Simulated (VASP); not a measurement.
# HgTe (P3_121) in VASP: a series of runs, part 2 of 2

VASP 6.6.1. Earlier steps stand in the parts before.

### 4 Single point, PBEsol (biaxial strain in the a-b plane: -1.0 %, then relaxed in part)

Input file INCAR:

```
ALGO = Normal ; EDIFF = 1E-6
ENCUT = 520 ; GGA = PS
ISIF = 2 ; ISMEAR = 0
LASPH = T ; LCHARG = F
LREAL = F ; LWAVE = F
NBANDS = 36 ; NELM = 80
PREC = Accurate ; SIGMA = 0.02
```

Input file KPOINTS:

```
k-points
0
Gamma
  12 12 4
```

Input file POSCAR:

```
HgTe
1.0
    4.4677836136      0.0000000000      0.0000000000
   -2.2338918068      3.8692141080      0.0000000000
    0.0000000000      0.0000000000     10.2483211459
Hg Te
3 3
Direct
    0.3556359237      0.3556359237      0.0000000000
    0.0000000000      0.6443640763      0.6666666667
    0.6443640763      0.0000000000      0.3333333333
    0.4553794379      0.4553794379      0.5000000000
    0.0000000000      0.5446205621      0.1666666667
    0.5446205621      0.0000000000      0.8333333333
```

Potentials or basis: VASP PAW PBE potentials, release 64 (Hg, Te).

Started as:

```bash
> cat potpaw_PBE.64/Hg/POTCAR potpaw_PBE.64/Te/POTCAR > POTCAR
> mpirun -np 1 vasp_std > vasp.out
```

OUTCAR:

```text
EDIFF = 1E-6
   ENCUT = 520
   GGA = PS
   ISIF = 2
   ISMEAR = 0
   LASPH = T
   LREAL = F
   NELM = 80
   PREC = Accurate

 ion  position               nearest neighbor table
   1  0.356  0.356  0.000-   5 2.74   6 2.74   5 3.08   6 3.08   6 3.58   5 3.58
   2  0.000  0.644  0.667-   6 2.74   4 2.74   6 3.08   4 3.08   6 3.58   4 3.58
   3  0.644  0.000  0.333-   5 2.74   4 2.74   5 3.08   4 3.08   5 3.58   4 3.58
   4  0.455  0.455  0.500-   2 2.74   3 2.74   2 3.08   3 3.08   3 3.58   2 3.58
   5  0.000  0.545  0.167-   3 2.74   1 2.74   3 3.08   1 3.08   3 3.58   1 3.58
   6  0.545  0.000  0.833-   2 2.74   1 2.74   2 3.08   1 3.08   2 3.58   1 3.58

  LATTYP: Found a hexagonal cell.
 ALAT       =     4.4677836136
 C/A-ratio  =     2.2938266560

  Lattice vectors:

 A1 = (   4.4677836136,   0.0000000000,   0.0000000000)
 A2 = (  -2.2338918068,   3.8692141080,   0.0000000000)
 A3 = (   0.0000000000,   0.0000000000,  10.2483211459)

Analysis of symmetry for initial positions (statically):
=====================================================================
 Subroutine PRICEL returns:
 Original cell was already a primitive cell.

 Routine SETGRP: Setting up the symmetry group for a
 hexagonal supercell.

 Subroutine GETGRP returns: Found  6 space group operations
 (whereof  2 operations were pure point group operations)
 out of a pool of 24 trial point group operations.

The static configuration has the point symmetry C_2 .
 The point group associated with its full space group is D_3 .

Analysis of symmetry for dynamics (positions and initial velocities):
=====================================================================
 Subroutine PRICEL returns:
 Original cell was already a primitive cell.

 Routine SETGRP: Setting up the symmetry group for a
 hexagonal supercell.

 Subroutine GETGRP returns: Found  6 space group operations
[... 128 lines left out ...]
   EFERMI_NEDOS =   21; number of points for ismear=-14 and -15
   IALGO  =     38    algorithm
   IMIX   =      4    mixing-type and parameters
     AMIX     =   0.40;   BMIX     =  1.00
     AMIX_MAG =   1.60;   BMIX_MAG =  1.00
  volume/ion in A,a.u.               =      29.53       199.26
  Fermi-wavevector in a.u.,A,eV,Ry     =   1.101751  2.082008 16.515510  1.213856
  Thomas-Fermi vector in A             =   2.238183
   LORBIT       =      0    0 simple, 1 ext, 2 COOP (PROOUT), +10 PAW based schemes
   GGA     = PS    functional components
   LHFCALC =     F    Hartree Fock is set to
   AEXX    =    0.0000 exact exchange contribution
   IVDW    =     0    specifies the selected vdW correction
   LEPSILON=     F    determine dielectric tensor
   LRPA    =     F    only Hartree local field effects (RPA)
 non-spin polarized calculation
 Gauss-broadening in eV      SIGMA  =   0.02
  energy-cutoff  :      520.00
  volume of cell :      177.16
 maximum number of plane-waves:      4800
 NGX is ok and might be reduce to    36
   NGX = 17   NGY = 17   NGZ = 39

 number of electron      54.0000001 magnetization

 Free energy of the ion-electron system (eV)
  ---------------------------------------------------
  ext. energy  EPLUGINS =         0.00000000
  ---------------------------------------------------
  free energy    TOTEN  =       -12.88030231 eV

  energy without entropy =      -12.88030231  energy(sigma->0) =      -12.88030231

 E-fermi :   4.2387     XC(G=0):  -9.7825

 val. band max:        4.1041878334   @ k =   0.0000   0.0000   0.5000
 cond. band min:       4.4554430160   @ k =   0.0000   0.0000   0.0000
 fundamental gap:      0.3512551825
 Fermi energy:         4.2386506070

 k-point     1 :       0.0000    0.0000    0.0000
  band No.  band energies     occupation
      1      -8.2595      2.00000
      2      -7.3363      2.00000
      3      -7.3363      2.00000
      4      -3.4014      2.00000
      5      -3.4014      2.00000
      6      -3.1632      2.00000
[... 925 lines left out ...]
     35       9.2057      0.00000
     36       9.7823      0.00000

 [... further k-points ...]
[... 5 lines left out ...]
  --------------------------------------------------------------------------------------
  -------------------------------------------------------------------------------------
  Total        0.6746470      0.6746470      0.2234761      0.0000000     -0.0000000      0.0000000
  in kB        6.1012606      6.1012606      2.0210360      0.0000000     -0.0000000      0.0000000
  external PRESSURE =       4.7411857 kB  Pullay stress =       0.0000000 kB

 VOLUME and BASIS-vectors are now :
 -----------------------------------------------------------------------------
  energy-cutoff  :      520.00
  volume of cell :      177.16
      direct lattice vectors                 reciprocal lattice vectors
     4.467783614  0.000000000  0.000000000     0.223824627  0.129225209  0.000000000
    -2.233891807  3.869214108  0.000000000     0.000000000  0.258450417  0.000000000
     0.000000000  0.000000000 10.248321146     0.000000000  0.000000000  0.097576958

 POSITION                                       TOTAL-FORCE (eV/Angst)
 -----------------------------------------------------------------------------------
      0.79445      1.37603      0.00000         0.004126      0.007147      0.000000
     -1.43944      2.49318      6.83221         0.004126     -0.007147      0.000000
      2.87888      0.00000      3.41611        -0.008252     -0.000000     -0.000000
      1.01727      1.76196      5.12416        -0.015638     -0.027085      0.000000
     -1.21662      2.10725      1.70805        -0.015638      0.027085      0.000000
      2.43325      0.00000      8.54027         0.031275     -0.000000      0.000000
 -----------------------------------------------------------------------------------
    total drift:                                0.000002      0.000003     -0.000000

  FREE ENERGIE OF THE ION-ELECTRON SYSTEM (eV)
  ---------------------------------------------------
  free  energy   TOTEN  =       -12.8803023131 eV

  energy  without entropy=      -12.8803023131  energy(sigma->0) =      -12.88030231
```

stdout:

```text
POSCAR found type information on POSCAR HgTe
 POSCAR found :  2 types and       6 ions
 scaLAPACK will be used
 -----------------------------------------------------------------------------
|                                                                             |
|                                                                             |
|     You enforced a specific xc type in the INCAR file but a different       |
|     I HOPE YOU KNOW WHAT YOU ARE DOING!                                     |
|                                                                             |
 -----------------------------------------------------------------------------

 LDA part: xc-table for (Slater+PW92), standard interpolation
 POSCAR, INCAR and KPOINTS ok, starting setup
 FFT: planning ... GRIDC
 FFT: planning ... GRID_SOFT
 FFT: planning ... GRID
 WAVECAR not read
 entering main loop
```

It took 3.4 min on 1 thread of Intel Xeon Platinum 8559C (Emerald Rapids), shared host; peak memory 0.54 GiB.

What came out:

```yaml
Free_energy: -12.8803 eV
Pressure: 0.5 GPa
Largest_force: 0.031 eV/Å
Band_gap_on_the_k_mesh: 0.35 eV, indirect (least direct gap 0.57 eV)
```

Forces in eV/Å, atoms in the order of the input:
```
Hg   0.004  0.007  0.000
Hg   0.004 -0.007  0.000
Hg  -0.008  0.000  0.000
Te  -0.016 -0.027  0.000
Te  -0.016  0.027  0.000
Te   0.031  0.000  0.000
```

Levels at points of the mesh, in eV from the valence-band top:
```tsv
k point	band 24	band 25	band 26	band 27	band 28	band 29	band 30	band 31
(0.00, 0.00, 0.00)	-1.18	-0.29	-0.22	-0.22	0.35	2.12	2.12	3.32
(0.50, 0.00, 0.00)	-2.30	-1.60	-1.17	-0.98	0.36	1.24	1.62	2.78
(0.00, 0.00, 0.50)	-1.22	-0.25	-0.25	0.00	1.34	1.34	2.05	2.85
(0.50, 0.00, 0.50)	-2.08	-2.08	-1.23	-1.03	0.74	1.22	2.34	2.88
```

Caveat: the cell differs from its parent crystal (biaxial strain in the a-b plane: -1.0 %, then relaxed in part); the PAW data sets were made with another functional, which shifts forces and pressure a little; spin-orbit coupling is left out, which moves the levels of the heavy elements. A k mesh can miss the band edges.

### 5 Single point, PBEsol

This run uses another cell than the first one, of 29.53 Å³/atom, 1.033 times its volume.

Input file INCAR:

```
SYSTEM = HgTe
ALGO     = Normal         ! electronic algorithm
EDIFF    = 1E-7           ! SCF threshold, eV
ENCUT    = 520            ! plane-wave cutoff, eV
GGA      = PS             ! functional
ISIF     = 2              ! what is computed and relaxed
ISMEAR   = 0              ! smearing method
LASPH    = .TRUE.         ! aspherical terms in the spheres
LCHARG   = .TRUE.         ! write CHGCAR
LELF     = .TRUE.         ! ELF
LREAL    = .FALSE.        ! projectors in reciprocal space
LVHAR    = .TRUE.       
LWAVE    = .FALSE.        ! write WAVECAR
NBANDS   = 36             ! bands
NELM     = 100            ! most SCF steps
PREC     = Accurate       ! precision mode
SIGMA    = 0.02           ! smearing width, eV
```

Input file KPOINTS:

```
k-points
0
G
  12 12 4
  0 0 0
```

POSCAR is that of step 4.

Started as:

```bash
> cat potpaw_PBE.64/Hg/POTCAR potpaw_PBE.64/Te/POTCAR > POTCAR
> mpirun -np 1 vasp_std > vasp.out
```

Wall time 3.8 min (1 thread of Intel Xeon Platinum 8559C (Emerald Rapids), shared host); peak memory 0.54 GiB.

It converged, with:

```yaml
Free_energy: -12.8803 eV
Pressure: 0.5 GPa
Largest_force: 0.031 eV/Å
Band_gap_on_the_k_mesh: 0.35 eV, indirect (least direct gap 0.57 eV)
```

Forces in eV/Å, atoms in the order of the input:
```
Hg   0.004  0.007  0.000
Hg   0.004 -0.007  0.000
Hg  -0.008  0.000  0.000
Te  -0.016 -0.027  0.000
Te  -0.016  0.027  0.000
Te   0.031  0.000  0.000
```

Stress tensor (GPa, compression positive):
```
0.61 0.00 0.00
0.00 0.61 0.00
0.00 0.00 0.20
```

Levels at points of the mesh, in eV from the valence-band top:
```
           k point  band 23  band 24  band 25  band 26  band 27  band 28  band 29  band 30  band 31  band 32
(0.00, 0.00, 0.00)    -1.18    -1.18    -0.29    -0.22    -0.22     0.35     2.12     2.12     3.32     3.32
(0.50, 0.00, 0.00)    -2.57    -2.30    -1.60    -1.17    -0.98     0.36     1.24     1.62     2.78     3.87
(0.00, 0.00, 0.50)    -1.31    -1.22    -0.25    -0.25     0.00     1.34     1.34     2.05     2.85     4.08
(0.50, 0.00, 0.50)    -2.73    -2.08    -2.08    -1.23    -1.03     0.74     1.22     2.34     2.88     3.76
```

Caveat: the PAW data sets were made with another functional, which shifts forces and pressure a little; spin-orbit coupling is left out, which moves the levels of the heavy elements.

### 6 Single point, PBEsol (biaxial strain in the a-b plane: +3.0 %)

Input file INCAR:

```
PREC = Accurate
ENCUT = 520
EDIFF = 1E-7
ISMEAR = 0
SIGMA = 0.02
LREAL = False
LASPH = True
NELM = 100
ALGO = Normal
ISIF = 2
LWAVE = False
LCHARG = True
GGA = PS
LELF = True
LVHAR = True
NBANDS = 36
```

Input file KPOINTS:

```
Automatic mesh
0
Gamma
  12 12 4
```

Input file POSCAR:

```
HgTe
1.0
    4.6483001232      0.0000000000      0.0000000000
   -2.3241500616      4.0255459911      0.0000000000
    0.0000000000      0.0000000000      9.9735041500
Hg Te
3 3
Direct
    0.3566827947      0.3566827947      0.0000000000
    0.0000000000      0.6433172053      0.6666666667
    0.6433172053      0.0000000000      0.3333333333
    0.4650760712      0.4650760712      0.5000000000
    0.0000000000      0.5349239288      0.1666666667
    0.5349239288      0.0000000000      0.8333333333
```

Potentials or basis: VASP PAW PBE potentials, release 64 (Hg, Te).

Started as:

```bash
> cat potpaw_PBE.64/Hg/POTCAR potpaw_PBE.64/Te/POTCAR > POTCAR
> mpirun -np 1 vasp_std > vasp.out
```

Run time: 8.1 min. Hardware: 1 thread of Intel Xeon 6975P-C, shared host; peak memory 0.56 GiB.

It converged, with:

```
Free energy            : -12.8486 eV
Pressure               : -1.2 GPa
Largest force          : 0.082 eV/Å
Band gap on the k mesh : 0.28 eV, indirect (least direct gap 0.33 eV)
```

Forces in eV/Å, atoms in the order of the input:
```
Hg   0.000  0.000  0.000
Hg   0.000  0.000  0.000
Hg   0.000  0.000  0.000
Te   0.041  0.071  0.000
Te   0.041 -0.071  0.000
Te  -0.082  0.000  0.000
```

Stress tensor (GPa, compression positive):
```
-1.48  0.00  0.00
 0.00 -1.48  0.00
 0.00  0.00 -0.60
```

Levels at points of the mesh, in eV from the valence-band top:
```csv
k point,band 23,band 24,band 25,band 26,band 27,band 28,band 29,band 30,band 31,band 32
"(0.00, 0.00, 0.00)",-1.27,-1.27,-0.31,-0.31,-0.05,0.28,1.87,1.87,2.99,2.99
"(0.50, 0.00, 0.00)",-2.25,-2.24,-1.46,-1.18,-0.88,0.75,1.23,1.76,2.69,3.94
"(0.00, 0.00, 0.50)",-1.46,-1.32,-0.37,-0.37,0.00,1.26,1.26,1.88,2.28,3.97
"(0.50, 0.00, 0.50)",-2.48,-2.07,-2.03,-1.24,-0.86,0.86,1.36,2.42,2.82,3.83
```

Caveat: the cell differs from its parent crystal (biaxial strain in the a-b plane: +3.0 %); the PAW data sets were made with another functional, which shifts forces and pressure a little; spin-orbit coupling is left out, which moves the levels of the heavy elements.

### 7 Overview

```csv
cell,gap on the mesh (eV),pressure (GPa),largest force (eV/Å)
"a = 4.378, b = 4.378, c = 10.339 Å, angles 90.0, 90.0, 120.0°, 6 atoms",0.17,2.0,0.14
"a = 4.378, b = 4.378, c = 10.436 Å, angles 90.0, 90.0, 120.0°, 6 atoms",0.12,1.1,0.03
"a = 4.468, b = 4.468, c = 10.248 Å, angles 90.0, 90.0, 120.0°, 6 atoms",0.35,0.5,0.03
"a = 4.648, b = 4.648, c = 9.974 Å, angles 90.0, 90.0, 120.0°, 6 atoms",0.28,-1.2,0.08
```

Alike in all rows: task single point; level PBEsol; potentials or basis VASP PAW PBE potentials, release 64 (Hg, Te); no spin polarisation; k mesh 12 × 12 × 4; cutoff (eV) 520; smearing gaussian 0.02 eV.

Caveats: the PAW data sets were made with another functional, which shifts forces and pressure a little; spin-orbit coupling is left out, which moves the levels of the heavy elements.

Absolute energies hang on the potentials; compare differences alone.
